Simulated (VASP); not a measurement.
# LiH (P1) in VASP: notebook

Runs on LiH. Level: PBEsol. Tasks: single point.

All numbers are computed with VASP 6.6.1; they aren't measurements. Logs are shortened: lines on timing, memory, paths and dates and some standing lists are left out, and cuts for length are marked.

## 1. The cell of the first run

The typed cell holds 2 atoms: a = 2.880 Å, b = 2.880 Å, c = 2.880 Å, α = 60.00°, β = 60.00°, γ = 60.00°.

## 2. Single point, PBEsol

The input, INCAR:

```
PREC = Accurate ; ENCUT = 750
EDIFF = 1E-6 ; ISMEAR = -1
SIGMA = 0.05 ; LREAL = F
LASPH = T ; NELM = 120
ALGO = Normal ; ISIF = 2
LWAVE = F ; LCHARG = F
GGA = PS ; NBANDS = 9
GGA_COMPAT = F
```

The input, KPOINTS:

```
Automatic mesh
0
Gamma
  7 7 7
```

The input, POSCAR:

```
LiH
1.0
    0.0000000000      2.0367500000      2.0367500000
    2.0367500000      0.0000000000      2.0367500000
    2.0367500000      2.0367500000      0.0000000000
Li H
1 1
Direct
    0.0572110000      0.0026750000     -0.0017220000
    0.4391680000      0.4978520000      0.5223240000
```

Potentials or basis: VASP PAW PBE potentials, release 64 (Li_sv, H).

The run is started by

```console
cat potpaw_PBE.64/Li_sv/POTCAR potpaw_PBE.64/H/POTCAR > POTCAR
mpirun -np 1 vasp_std > vasp.out
```

OUTCAR:

```text
PREC = Accurate
   ENCUT = 750
   EDIFF = 1E-6
   ISMEAR = -1
   LREAL = F
   LASPH = T
   NELM = 120
   ISIF = 2
   GGA = PS

 ion  position               nearest neighbor table
   1  0.057  0.003  0.998-
   2  0.439  0.498  0.522-

  LATTYP: Found a face centered cubic cell.
 ALAT       =     4.0735000000

  Lattice vectors:

 A1 = (   0.0000000000,   2.0367500000,   2.0367500000)
 A2 = (   2.0367500000,   0.0000000000,   2.0367500000)
 A3 = (   2.0367500000,   2.0367500000,   0.0000000000)

Analysis of symmetry for initial positions (statically):
=====================================================================
 Subroutine PRICEL returns:
 Original cell was already a primitive cell.

 Routine SETGRP: Setting up the symmetry group for a
 face centered cubic supercell.

 Subroutine GETGRP returns: Found  1 space group operations
 (whereof  1 operations were pure point group operations)
 out of a pool of 48 trial point group operations.

The static configuration has the point symmetry C_1 .

Analysis of symmetry for dynamics (positions and initial velocities):
=====================================================================
 Subroutine PRICEL returns:
 Original cell was already a primitive cell.

 Routine SETGRP: Setting up the symmetry group for a
 face centered cubic supercell.

 Subroutine GETGRP returns: Found  1 space group operations
 (whereof  1 operations were pure point group operations)
 out of a pool of 48 trial point group operations.

The dynamic configuration has the point symmetry C_1 .

 Subroutine INISYM returns: Found  1 space group operations
 (whereof  1 operations are pure point group operations),
 and found     1 'primitive' translations

----------------------------------------------------------------------------------------

                                     Primitive cell

  volume of cell :      16.8983

  direct lattice vectors                    reciprocal lattice vectors
     0.000000000  2.036750000  2.036750000    -0.245489137  0.245489137  0.245489137
     2.036750000  0.000000000  2.036750000     0.245489137 -0.245489137  0.245489137
     2.036750000  2.036750000  0.000000000     0.245489137  0.245489137 -0.245489137

  length of vectors
     2.880399473  2.880399473  2.880399473     0.425199658  0.425199658  0.425199658
[... 82 lines left out ...]
   LREAL  =      F    real-space projection
   EDIFFG = 0.1E-04   stopping-criterion for IOM
   NSW    =      0    number of steps for IOM
   IBRION =     -1    ionic relax: 0-MD 1-quasi-New 2-CG
   NFREE  =      0    steps in history (QN), initial steepest desc. (CG)
   ISIF   =      2    stress and relaxation
   ISYM   =      2    0-nonsym 1-usesym 2-fastsym
   POTIM  = 0.5000    time-step for ionic-motion
   TEBEG  =    0.0;   TEEND  =   0.0 temperature during run
   PSTRESS=    0.0 pullay stress
   NELECT =       4.0000    total number of electrons
   NUPDOWN=      -1.0000    fix difference up-down
   EMIN   =  10.00;   EMAX   =-10.00  energy-range for DOS
   EFERMI =   0.00;   METHOD = LEGACY
   ISMEAR =    -1;   SIGMA  =   0.05  broadening in eV -4-tet -1-fermi 0-gaus
   EFERMI_NEDOS =   21; number of points for ismear=-14 and -15
   IALGO  =     38    algorithm
   IMIX   =      4    mixing-type and parameters
     AMIX     =   0.40;   BMIX     =  1.00
     AMIX_MAG =   1.60;   BMIX_MAG =  1.00
  volume/ion in A,a.u.               =       8.45        57.02
  Fermi-wavevector in a.u.,A,eV,Ry     =   1.012699  1.913724 13.953585  1.025560
  Thomas-Fermi vector in A             =   2.145824
   LORBIT       =      0    0 simple, 1 ext, 2 COOP (PROOUT), +10 PAW based schemes
   GGA     = PS    functional components
   LHFCALC =     F    Hartree Fock is set to
   AEXX    =    0.0000 exact exchange contribution
   IVDW    =     0    specifies the selected vdW correction
   LEPSILON=     F    determine dielectric tensor
   LRPA    =     F    only Hartree local field effects (RPA)
 non-spin polarized calculation
  energy-cutoff  :      750.00
  volume of cell :       16.90
 maximum number of plane-waves:       801
 NGX is ok and might be reduce to    28

 number of electron       3.9999999 magnetization

 Free energy of the ion-electron system (eV)
  ---------------------------------------------------
  ext. energy  EPLUGINS =         0.00000000
  ---------------------------------------------------
  free energy    TOTEN  =        -6.05790336 eV

  energy without entropy =       -6.05790336  energy(sigma->0) =       -6.05790336

 E-fermi :   0.7634     XC(G=0):  -8.4337

 val. band max:       -0.1943033565   @ k =   0.1429  -0.4286  -0.4286
 cond. band min:       3.1063238448   @ k =   0.0000  -0.4286   0.4286
 fundamental gap:      3.3006272013
 Fermi energy:         0.7634440374

 k-point     1 :       0.0000    0.0000    0.0000
  band No.  band energies     occupation
      1     -43.7750      2.00000
      2      -5.4102      2.00000
      3      14.2201      0.00000
      4      17.0677      0.00000
      5      17.3268      0.00000
      6      18.8351      0.00000
      7      21.4001      0.00000
      8      21.4565      0.00000
      9      21.7101      0.00000
[... 265 lines left out ...]
 k-point    24 :       0.2857    0.2857    0.1429
  band No.  band energies     occupation
      1     -43.7504      2.00000
      2      -4.1133      2.00000
      3       9.2917      0.00000
      4      12.5645      0.00000
      5      13.9839      0.00000
      6      16.6873      0.00000
      7      19.1867      0.00000
      8      23.1466      0.00000
      9      25.1783      0.00000

 [... further k-points ...]

------------------------ aborting loop because EDIFF is reached ----------------------------------------

  FORCE on cell =-STRESS in cart. coord.  units (eV):
  Direction    XX          YY          ZZ          XY          YZ          ZX
  --------------------------------------------------------------------------------------
  -------------------------------------------------------------------------------------
  Total       -0.3608867     -0.0877674      0.1281703      0.0057992     -0.0628919      0.0099852
  in kB      -34.2167154     -8.3214781     12.1521932      0.5498399     -5.9629627      0.9467268
  external PRESSURE =     -10.1286668 kB  Pullay stress =       0.0000000 kB

 VOLUME and BASIS-vectors are now :
 -----------------------------------------------------------------------------
  energy-cutoff  :      750.00
  volume of cell :       16.90
      direct lattice vectors                 reciprocal lattice vectors
     0.000000000  2.036750000  2.036750000    -0.245489137  0.245489137  0.245489137
     2.036750000  0.000000000  2.036750000     0.245489137 -0.245489137  0.245489137
     2.036750000  2.036750000  0.000000000     0.245489137  0.245489137 -0.245489137

 POSITION                                       TOTAL-FORCE (eV/Angst)
 -----------------------------------------------------------------------------------
      2.03869      2.14977      0.12197         0.023057     -0.188935     -0.325897
      2.07784      1.95832      1.90848        -0.023057      0.188935      0.325897
 -----------------------------------------------------------------------------------
    total drift:                                0.000050     -0.000108      0.000029

  FREE ENERGIE OF THE ION-ELECTRON SYSTEM (eV)
  ---------------------------------------------------
  free  energy   TOTEN  =        -6.0579033646 eV

  energy  without entropy=       -6.0579033645  energy(sigma->0) =       -6.05790336
```

OSZICAR:

```text
N       E                     dE             d eps       ncg     rms          rms(c)
DAV:   1     0.567719425190E+00    0.56772E+00   -0.17826E+03  3120   0.506E+02
DAV:   2    -0.608135891431E+01   -0.66491E+01   -0.66148E+01  4250   0.657E+01
DAV:   3    -0.629202290994E+01   -0.21066E+00   -0.21053E+00  3788   0.996E+00
DAV:   4    -0.629556756598E+01   -0.35447E-02   -0.35444E-02  4272   0.961E-01
DAV:   5    -0.629560671116E+01   -0.39145E-04   -0.39145E-04  3789   0.662E-02    0.277E+00
DAV:   6    -0.611492407124E+01    0.18068E+00   -0.15985E-01  3458   0.121E+00    0.137E+00
DAV:   7    -0.605654863558E+01    0.58375E-01   -0.18727E-01  3702   0.150E+00    0.210E-01
DAV:   8    -0.605793395564E+01   -0.13853E-02   -0.43130E-03  3543   0.466E-01    0.355E-02
DAV:   9    -0.605790348565E+01    0.30470E-04   -0.12094E-04  4245   0.461E-02    0.897E-03
DAV:  10    -0.605790336457E+01    0.12108E-06   -0.48508E-06  3622   0.176E-02
   1 F= -.60579034E+01 E0= -.60579034E+01  d E =-.854825E-10
```

It took 57 s on 1 thread of Intel Xeon 8259CL, shared host; peak memory 0.17 GiB.

What came out:

* Free energy: -6.0579 eV
* Pressure: -1.0 GPa
* Largest force: 0.377 eV/Å
* Band gap on the k mesh: 3.30 eV

Forces on the atoms (eV/Å):
```
Li   0.023 -0.189 -0.326
H   -0.023  0.189  0.326
```

Stress tensor (GPa, compression positive):
```
-3.42  0.05  0.09
 0.05 -0.83 -0.60
 0.09 -0.60  1.22
```

Levels at points of the mesh, in eV from the valence-band top:
```csv
k point,band 1,band 2,band 3,band 4,band 5
"(0.00, 0.00, 0.00)",-43.58,-5.22,14.41,17.26,17.52
```

Caveat: the PAW data sets were made with another functional, which shifts forces and pressure a little.

## 3. Single point, PBEsol

The input, INCAR:

```
SYSTEM = LiH
PREC     = Accurate       ! precision mode
ENCUT    = 750            ! plane-wave cutoff, eV
EDIFF    = 1E-6           ! SCF threshold, eV
ISMEAR   = -1             ! smearing method
SIGMA    = 0.05           ! smearing width, eV
LREAL    = .FALSE.        ! projectors in reciprocal space
LASPH    = .TRUE.         ! aspherical terms in the spheres
NELM     = 120            ! most SCF steps
ALGO     = Normal         ! electronic algorithm
ISIF     = 2              ! what is computed and relaxed
LWAVE    = .FALSE.        ! write WAVECAR
LCHARG   = .FALSE.        ! write CHGCAR
GGA      = PS             ! functional
NBANDS   = 9              ! bands
GGA_COMPAT= .FALSE.
```

The input, KPOINTS:

```
regular mesh
0
G
  7 7 7
  0 0 0
```

POSCAR is that of step 2.

Potentials or basis: VASP PAW PBE potentials, release 64 (Li_sv, H).

The run is started by

```console
cat potpaw_PBE.64/Li_sv/POTCAR potpaw_PBE.64/H/POTCAR > POTCAR
mpirun -np 1 vasp_std > vasp.out
```

OUTCAR:

```text
SYSTEM = LiH
   PREC = Accurate
   ENCUT = 750
   EDIFF = 1E-6
   ISMEAR = -1
   LREAL = .FALSE.
   LASPH = .TRUE.
   NELM = 120
   ISIF = 2
   GGA = PS

 ion  position               nearest neighbor table
   1  0.057  0.003  0.998-
   2  0.439  0.498  0.522-

  LATTYP: Found a face centered cubic cell.
 ALAT       =     4.0735000000

  Lattice vectors:

 A1 = (   0.0000000000,   2.0367500000,   2.0367500000)
 A2 = (   2.0367500000,   0.0000000000,   2.0367500000)
 A3 = (   2.0367500000,   2.0367500000,   0.0000000000)

Analysis of symmetry for initial positions (statically):
=====================================================================
 Subroutine PRICEL returns:
 Original cell was already a primitive cell.

 Routine SETGRP: Setting up the symmetry group for a
 face centered cubic supercell.

 Subroutine GETGRP returns: Found  1 space group operations
 (whereof  1 operations were pure point group operations)
 out of a pool of 48 trial point group operations.

The static configuration has the point symmetry C_1 .

Analysis of symmetry for dynamics (positions and initial velocities):
=====================================================================
 Subroutine PRICEL returns:
 Original cell was already a primitive cell.

 Routine SETGRP: Setting up the symmetry group for a
 face centered cubic supercell.

 Subroutine GETGRP returns: Found  1 space group operations
 (whereof  1 operations were pure point group operations)
 out of a pool of 48 trial point group operations.

The dynamic configuration has the point symmetry C_1 .

 Subroutine INISYM returns: Found  1 space group operations
 (whereof  1 operations are pure point group operations),
 and found     1 'primitive' translations

----------------------------------------------------------------------------------------

                                     Primitive cell

  volume of cell :      16.8983

  direct lattice vectors                    reciprocal lattice vectors
     0.000000000  2.036750000  2.036750000    -0.245489137  0.245489137  0.245489137
     2.036750000  0.000000000  2.036750000     0.245489137 -0.245489137  0.245489137
     2.036750000  2.036750000  0.000000000     0.245489137  0.245489137 -0.245489137

  length of vectors
     2.880399473  2.880399473  2.880399473     0.425199658  0.425199658  0.425199658

  position of ions in fractional coordinates (direct lattice)
     0.057211000  0.002675000  0.998278000
     0.439168000  0.497852000  0.522324000

  ion indices of the primitive-cell ions
   primitive index   ion index
                 1           1
                 2           2

----------------------------------------------------------------------------------------

 KPOINTS: regular mesh

Automatic generation of k-mesh.
 Grid dimensions read from file:
 generate k-points for:    7    7    7

 Generating k-lattice:

  Cartesian coordinates                     Fractional coordinates (reciprocal lattice)
    -0.035069877  0.035069877  0.035069877     0.142857143  0.000000000  0.000000000
     0.035069877 -0.035069877  0.035069877     0.000000000  0.142857143  0.000000000
     0.035069877  0.035069877 -0.035069877     0.000000000  0.000000000  0.142857143

  Length of vectors
     0.060742808  0.060742808  0.060742808

  Shift w.r.t. Gamma in fractional coordinates (k-lattice)
     0.000000000  0.000000000  0.000000000

 Subroutine IBZKPT returns following result:
 ===========================================

 Found    172 irreducible k-points:

 Following reciprocal coordinates:
            Coordinates               Weight
  0.000000  0.000000  0.000000      1.000000
  0.142857  0.000000  0.000000      2.000000
  0.000000  0.142857  0.000000      2.000000
  0.000000  0.000000  0.142857      2.000000
  0.142857  0.142857  0.142857      2.000000
  0.285714  0.000000  0.000000      2.000000
[... 16 lines left out ...]
  0.142857 -0.142857 -0.142857      2.000000
  0.285714  0.285714  0.142857      2.000000
 [... further k-points ...]
   k-points           NKPTS =    172   k-points in BZ     NKDIM =    172   number of bands    NBANDS=      9
   number of dos      NEDOS =    301   number of ions     NIONS =      2
   total plane-waves  NPLWV =  21952
   dimension x,y,z NGX =    28 NGY =   28 NGZ =   28
   dimension x,y,z NGXF=    56 NGYF=   56 NGZF=   56
   ions per type =               1   1
   NGX,Y,Z   is equivalent  to a cutoff of  16.16, 16.16, 16.16 a.u.
   NGXF,Y,Z  is equivalent  to a cutoff of  32.32, 32.32, 32.32 a.u.
 SYSTEM =  LiH
   PREC   = accura    normal or accurate (medium, high low for compatibility)
   ISTART =      0    job   : 0-new  1-cont  2-samecut
   ICHARG =      2    charge: 1-file 2-atom 10-const
   ISPIN  =      1    spin polarized calculation?
   LNONCOLLINEAR =      F non collinear calculations
   LSORBIT =      F    spin-orbit coupling
   LASPH  =      T    aspherical Exc in radial PAW
   ENCUT  =  750.0 eV  55.12 Ry    7.42 a.u.   6.43  6.43  6.43*2*pi/ulx,y,z
   NELM   =    120;   NELMIN=  2; NELMDL= -5     # of ELM steps
   EDIFF  = 0.1E-05   stopping-criterion for ELM
   LREAL  =      F    real-space projection
   EDIFFG = 0.1E-04   stopping-criterion for IOM
   NSW    =      0    number of steps for IOM
   IBRION =     -1    ionic relax: 0-MD 1-quasi-New 2-CG
   NFREE  =      0    steps in history (QN), initial steepest desc. (CG)
   ISIF   =      2    stress and relaxation
   ISYM   =      2    0-nonsym 1-usesym 2-fastsym
   POTIM  = 0.5000    time-step for ionic-motion
   TEBEG  =    0.0;   TEEND  =   0.0 temperature during run
   PSTRESS=    0.0 pullay stress
   NELECT =       4.0000    total number of electrons
   NUPDOWN=      -1.0000    fix difference up-down
   EMIN   =  10.00;   EMAX   =-10.00  energy-range for DOS
   EFERMI =   0.00;   METHOD = LEGACY
   ISMEAR =    -1;   SIGMA  =   0.05  broadening in eV -4-tet -1-fermi 0-gaus
   EFERMI_NEDOS =   21; number of points for ismear=-14 and -15
   IALGO  =     38    algorithm
   IMIX   =      4    mixing-type and parameters
     AMIX     =   0.40;   BMIX     =  1.00
     AMIX_MAG =   1.60;   BMIX_MAG =  1.00
  volume/ion in A,a.u.               =       8.45        57.02
  Fermi-wavevector in a.u.,A,eV,Ry     =   1.012699  1.913724 13.953585  1.025560
  Thomas-Fermi vector in A             =   2.145824
   LORBIT       =      0    0 simple, 1 ext, 2 COOP (PROOUT), +10 PAW based schemes
   GGA     = PS    functional components
   LHFCALC =     F    Hartree Fock is set to
   AEXX    =    0.0000 exact exchange contribution
   IVDW    =     0    specifies the selected vdW correction
   LEPSILON=     F    determine dielectric tensor
   LRPA    =     F    only Hartree local field effects (RPA)
 non-spin polarized calculation
  energy-cutoff  :      750.00
  volume of cell :       16.90
 maximum number of plane-waves:       801
 NGX is ok and might be reduce to    28

 number of electron       3.9999999 magnetization

 Free energy of the ion-electron system (eV)
  ---------------------------------------------------
  ext. energy  EPLUGINS =         0.00000000
  ---------------------------------------------------
  free energy    TOTEN  =        -6.05790336 eV

  energy without entropy =       -6.05790336  energy(sigma->0) =       -6.05790336

 E-fermi :   0.7634     XC(G=0):  -8.4337

 val. band max:       -0.1943033565   @ k =   0.1429  -0.4286  -0.4286
 cond. band min:       3.1063238448   @ k =   0.0000  -0.4286   0.4286
 fundamental gap:      3.3006272013
 Fermi energy:         0.7634440374

 k-point     1 :       0.0000    0.0000    0.0000
  band No.  band energies     occupation
      1     -43.7750      2.00000
      2      -5.4102      2.00000
      3      14.2201      0.00000
      4      17.0677      0.00000
      5      17.3268      0.00000
      6      18.8351      0.00000
      7      21.4001      0.00000
      8      21.4565      0.00000
      9      21.7101      0.00000
[... 265 lines left out ...]
 k-point    24 :       0.2857    0.2857    0.1429
  band No.  band energies     occupation
      1     -43.7504      2.00000
      2      -4.1133      2.00000
      3       9.2917      0.00000
      4      12.5645      0.00000
      5      13.9839      0.00000
      6      16.6873      0.00000
      7      19.1867      0.00000
      8      23.1466      0.00000
      9      25.1783      0.00000

 [... further k-points ...]

------------------------ aborting loop because EDIFF is reached ----------------------------------------

  FORCE on cell =-STRESS in cart. coord.  units (eV):
  Direction    XX          YY          ZZ          XY          YZ          ZX
  --------------------------------------------------------------------------------------
  -------------------------------------------------------------------------------------
  Total       -0.3608867     -0.0877674      0.1281703      0.0057992     -0.0628919      0.0099852
  in kB      -34.2167154     -8.3214781     12.1521932      0.5498399     -5.9629627      0.9467268
  external PRESSURE =     -10.1286668 kB  Pullay stress =       0.0000000 kB

 VOLUME and BASIS-vectors are now :
 -----------------------------------------------------------------------------
  energy-cutoff  :      750.00
  volume of cell :       16.90
      direct lattice vectors                 reciprocal lattice vectors
     0.000000000  2.036750000  2.036750000    -0.245489137  0.245489137  0.245489137
     2.036750000  0.000000000  2.036750000     0.245489137 -0.245489137  0.245489137
     2.036750000  2.036750000  0.000000000     0.245489137  0.245489137 -0.245489137

 POSITION                                       TOTAL-FORCE (eV/Angst)
 -----------------------------------------------------------------------------------
      2.03869      2.14977      0.12197         0.023057     -0.188935     -0.325897
      2.07784      1.95832      1.90848        -0.023057      0.188935      0.325897
 -----------------------------------------------------------------------------------
    total drift:                                0.000050     -0.000108      0.000029

  FREE ENERGIE OF THE ION-ELECTRON SYSTEM (eV)
  ---------------------------------------------------
  free  energy   TOTEN  =        -6.0579033646 eV

  energy  without entropy=       -6.0579033645  energy(sigma->0) =       -6.05790336
```

Run time: 60 s. Hardware: 1 thread of Intel Xeon 8259CL, shared host; peak memory 0.18 GiB.

Results:

| Property | Result |
| --- | --- |
| Free energy | -6.0579 eV |
| Pressure | -1.0 GPa |
| Largest force | 0.377 eV/Å |
| Band gap on the k mesh | 3.30 eV |

Forces in eV/Å, atoms in the order of the input:
```
Li   0.023 -0.189 -0.326
H   -0.023  0.189  0.326
```

Stress tensor (GPa, compression positive):
```
-3.42  0.05  0.09
 0.05 -0.83 -0.60
 0.09 -0.60  1.22
```

Caveat: the PAW data sets were made with another functional, which shifts forces and pressure a little.
